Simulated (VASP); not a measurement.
A run of VASP 6.6.1:

The input INCAR:

```
SYSTEM = ZrSi15C15
PREC = Accurate ; ENCUT = 520
EDIFF = 1E-6 ; ISMEAR = -1
SIGMA = 0.01 ; LREAL = Auto
LASPH = .TRUE. ; NELM = 120
ALGO = Normal ; ISIF = 2
LWAVE = .FALSE. ; LCHARG = .FALSE.
GGA = PE ; NBANDS = 87
GGA_COMPAT = .FALSE.
```

Contents of KPOINTS:

```
Automatic mesh
0
G
  1 1 1
  0 0 0
```

The input POSCAR:

```
ZrSi15C15
1.0
    6.1879230300      0.0000000600      0.0000000000
   -3.0939615600      5.3588985100      0.0000000000
    0.0000000000      0.0000000000     10.1287833600
Si Zr C
15 1 15
Direct
    0.3340541959      0.1685611284      0.9392906001
   -0.0031437806     -0.0060697175      0.6936703798
    0.0049843652      0.0052178633      0.1858190597
    0.3340571144      0.6677732324      0.9392890204
    0.1674401528      0.8348613025      0.4377126889
   -0.0031391153      0.5052054998      0.6936708734
    0.0049978581      0.5020486943      0.1858174801
    0.8342586125      0.1682690852      0.9385010679
    0.7137140180      0.2995361741      0.4262445791
    0.4953255794     -0.0011927880      0.6907149409
    0.5008368832      0.0015562844      0.1867959786
    0.8326575200      0.6674655143      0.9396444431
    0.7136916987      0.9164271255      0.4262522799
    0.4977941159      0.5000423063      0.6896600265
    0.5034155475      0.5028419487      0.1871206968
    0.1891334943      0.3457038765      0.4526518968
    0.3305646894      0.1651552047      0.7511619836
    0.1740215460      0.3381454204      0.2342085832
   -0.0006491364      0.0003032340     -0.0022596001
    0.3305672068      0.6677013893      0.7511603052
    0.1672718530      0.8347758372      0.2484836441
   -0.0056537856      0.5242023142      0.5082218483
   -0.0006466344      0.5013293301     -0.0022596001
    0.8317932987      0.1670346898      0.7466593698
    0.6698552799      0.3351877175      0.2467610286
    0.4875575218     -0.0050687710      0.5028592101
    0.5023174058      0.0023014002     -0.0013756835
    0.8279090438      0.6650911458      0.7532919531
    0.6698428566      0.8369318716      0.2467637930
    0.9943393436      0.9724207187      0.5082213546
    0.5028839448      0.5025825671     -0.0007645538
```

Potentials or basis: VASP PAW PBE potentials, release 64 (Si, Zr_sv, C).

The run is started by

```sh
$ cat potpaw_PBE.64/Si/POTCAR potpaw_PBE.64/Zr_sv/POTCAR potpaw_PBE.64/C/POTCAR > POTCAR
$ mpirun -np 1 vasp_gam > vasp.out
```

Hardware: 1 thread of Intel Xeon 8259CL, with other jobs on the host.

Q: Estimate the wall time of this run.

A: It took 2.5 min on 1 thread of Intel Xeon 8259CL (shared host), peak memory 0.41 GiB. Counts: scf iterations 16, k points 1.
